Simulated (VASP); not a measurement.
Crystal: Al3Pd.

```
CELL_PARAMETERS angstrom
-2.61554 1.45869 0.01940
-2.60698 -4.36138 -0.06835
-1.74818 0.12618 8.34627
ATOMIC_POSITIONS crystal
Al 0.89235 0.63321 0.23479
Al 0.35354 0.12382 0.23636
Al 0.26214 0.76879 0.49585
Al 0.75091 0.24961 0.49411
Al 0.59299 0.86917 0.75996
Al 0.09898 0.36531 0.76799
Pd 0.02730 0.00323 0.00450
Pd 0.52179 0.48685 0.00645
```

```yaml
Program: VASP 6.6.1
Task: relaxation of cell and atoms
Functional: PBE
Potentials_or_basis: VASP PAW PBE potentials, release 64 (Al, Pd)
Cutoff: 500 eV
k_mesh: 8 × 4 × 4
Occupations: gaussian, width 0.2 eV
Spin: no spin polarisation
```

At the start: pressure 1.2 GPa; volume 15.87 Å³/atom.

Where does the relaxation end?

Over 14 steps the energy falls by 26.2 meV/atom and the volume is 15.93 Å³/atom (+0.4 %); space group P1 (No. 1, to 0.1 Å) before, R-3m (No. 166, to 0.1 Å).

The path:
| step | energy change (eV) | largest force (eV/Å) | pressure (GPa) | volume (Å³) |
| --- | --- | --- | --- | --- |
| 1 | 0.0000 | 0.7526 | 1.17 | 126.95 |
| 2 | -0.1237 | 0.4224 | -1.17 | 129.06 |
| 3 | -0.1422 | 0.3122 | -2.30 | 130.29 |
| 4 | -0.1800 | 0.2867 | 0.91 | 126.54 |
| 5 | -0.1824 | 0.2759 | 0.25 | 127.25 |
| 6 | -0.1965 | 0.1632 | 0.22 | 127.19 |
| 7 | -0.2016 | 0.1163 | 0.24 | 127.12 |
| 8 | -0.2055 | 0.0700 | -0.22 | 127.66 |
| 9 | -0.2061 | 0.0594 | -0.49 | 127.99 |
| 10 | -0.2080 | 0.0435 | 0.04 | 127.42 |
| 11 | -0.2080 | 0.0434 | 0.04 | 127.43 |
| 12 | -0.2087 | 0.0344 | 0.04 | 127.39 |
| 13 | -0.2092 | 0.0399 | 0.05 | 127.33 |
| 14 | -0.2096 | 0.0211 | -0.05 | 127.45 |

Final structure:
```xyz
8
Lattice="-2.5784 1.4847 -0.0011 -2.5711 -4.4401 -0.0010 -1.7288 0.0018 8.3480" Properties=species:S:1:pos:R:3 pbc="T T T"
Al   -4.2973   -1.4697    1.9645
Al   -1.7169    0.0058    1.9667
Al   -3.4432   -2.9631    4.1716
Al   -3.4379   -0.0057    4.1716
Al   -5.1621   -2.9556    6.3807
Al   -2.5851   -1.4774    6.3813
Pd   -5.1451   -2.9529   -0.0011
Pd   -2.5720   -1.4753   -0.0009
```

Timing: the PBE cell relaxation behind this (8 atoms in its input) took 23 min on one MPI rank of virtual AMD Turin. Launch command: `mpirun -np 1 vasp_std > vasp.out`. The host was shared with other jobs.
